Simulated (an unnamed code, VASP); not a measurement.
## One calculation of Zn, two programs

Contents of INCAR:

```
  PREC = Accurate
  ENCUT = 520
  EDIFF = 1E-6
  ISMEAR = 0
  SIGMA = 0.15
  LREAL = F
  LASPH = T
  NELM = 60
  ALGO = Fast
  ISIF = 2
  LWAVE = F
  LCHARG = T
  GGA = CA
  LELF = T
  LVHAR = T
  NBANDS = 12
```

The input KPOINTS:

```
Automatic mesh
0
Gamma
  22 22 22
```

The input POSCAR:

```
Zn
1.0
   -1.1147203726      1.5467687781      1.5467687781
    1.5467687781     -1.1147203726      1.5467687781
    1.5467687781      1.5467687781     -1.1147203726
Zn
1
Direct
    0.0000000000      0.0000000000      0.0000000000
```

Input for the unnamed code:

```yaml
crystal:
  lattice:
    - [-1.1147203726, 1.5467687781, 1.5467687781]
    - [1.5467687781, -1.1147203726, 1.5467687781]
    - [1.5467687781, 1.5467687781, -1.1147203726]
  atoms:
    - { symbol: Zn, position: [0.0, 0.0, 0.0] }
basis:
  ecutwfc: 520.0
kpoints:
  mp_grid: { grid: [22, 22, 22] }
hamiltonian:
  xc: lda
  pseudopotentials: { kind: paw }
scf:
  occupations: { method: gaussian, width: 0.15 }
output:
  forces: true
  stress: true
  eigenvalues: true
```

Alike in both runs: task single point; functional LDA; k mesh 22 × 22 × 22; occupations gaussian, width 0.15 eV; no spin polarisation.

|  | VASP | unnamed code |
| --- | --- | --- |
| version | VASP 6.6.1 | unnamed code |
| potentials or method | VASP PAW LDA potentials, release 64 (Zn) | scalar-relativistic, plane waves, PAW |
| plane-wave cutoff (eV) | 520 | 520 |
| valence electrons in the cell | 12 | 12 |

The unnamed code gave:

```
gap on the k mesh at the Fermi level (eV)                     : none
pressure (GPa)                                                : 7.9
traceless stress, the component that is largest in VASP (GPa) : -4.02
```

Task: Which values does VASP return?

Result: gap on the k mesh at the Fermi level (eV): none; pressure (GPa): 8.6; traceless stress, the component that is largest in VASP (GPa): -4.14.

LDA's correlation is that of Perdew and Zunger in VASP and of Perdew and Wang (1992) in the unnamed code. A gap of «none» marks a metal or a gap that the smearing closes.

Run times:

|  | unnamed code | VASP |
| --- | --- | --- |
| wall time | 20 s | not given |
| run on | 1 thread | 1 core |
| processor | Arm Neoverse N1 | AMD EPYC 9R45 (Zen 5) |
| launch command | `dft run input.yaml --threads 1 --pin off --max-ram 2048MiB --backend cpu --events-out ev --progress --plain --runs-dir out` | `mpirun -np 1 vasp_std > vasp.out` |

Each time is that of a single run on a host shared with other jobs, which can slow it. A run may also have computed things that aren't shown. The unnamed code was a development build.
